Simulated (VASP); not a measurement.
Here is a VASP 6.6.1 calculation.

Contents of INCAR:

```
SYSTEM = Cr3Si8Mo
PREC = Accurate
ENCUT = 520
EDIFF = 1E-8
ISMEAR = -1
SIGMA = 0.15
LREAL = .FALSE.
LASPH = .TRUE.
NELM = 80
ALGO = Normal
ISIF = 2
LWAVE = .FALSE.
LCHARG = .TRUE.
GGA = PE
IBRION = 8
NSW = 1
KPAR = 8
```

Contents of KPOINTS:

```
Automatic mesh
0
G
  8 8 6
  0 0 0
```

POSCAR

```
Cr3Si8Mo
1.0
    4.4158799321      0.0000000000      0.0000000000
    0.0000000000      4.4158799321      0.0000000000
    0.0000000000      0.0000000000      7.6297057343
Cr Si Mo
3 8 1
Direct
    0.0000000000      0.5000000000      0.0000000000
    0.5000000000      0.5000000000      0.5000000000
    0.5000000000      0.0000000000      0.0000000000
    0.0000000000      0.5000000000      0.6681328646
    0.0000000000      0.0000000000      0.1585296120
    0.5000000000      0.5000000000      0.1619536695
    0.5000000000      0.0000000000      0.6681328646
    0.0000000000      0.5000000000      0.3318671354
    0.0000000000      0.0000000000      0.8414703880
    0.5000000000      0.5000000000      0.8380463305
    0.5000000000      0.0000000000      0.3318671354
    0.0000000000      0.0000000000      0.5000000000
```

Potentials or basis: VASP PAW PBE potentials, release 64 (Cr_pv, Si, Mo_sv).

Command:

```sh
$ cat potpaw_PBE.64/Cr_pv/POTCAR potpaw_PBE.64/Si/POTCAR potpaw_PBE.64/Mo_sv/POTCAR > POTCAR
$ mpirun -np 8 vasp_std > vasp.out
```

(1) Predict the highest phonon frequency at Γ.

## Answers

(1) 474 cm⁻¹.

Caveat: the run has no spin polarisation.

Run time: the PBE phonon run behind this took 72 min (wall time) on 8 MPI ranks of Intel Xeon Platinum 8559C (Emerald Rapids). The host was shared, so the time is rough.
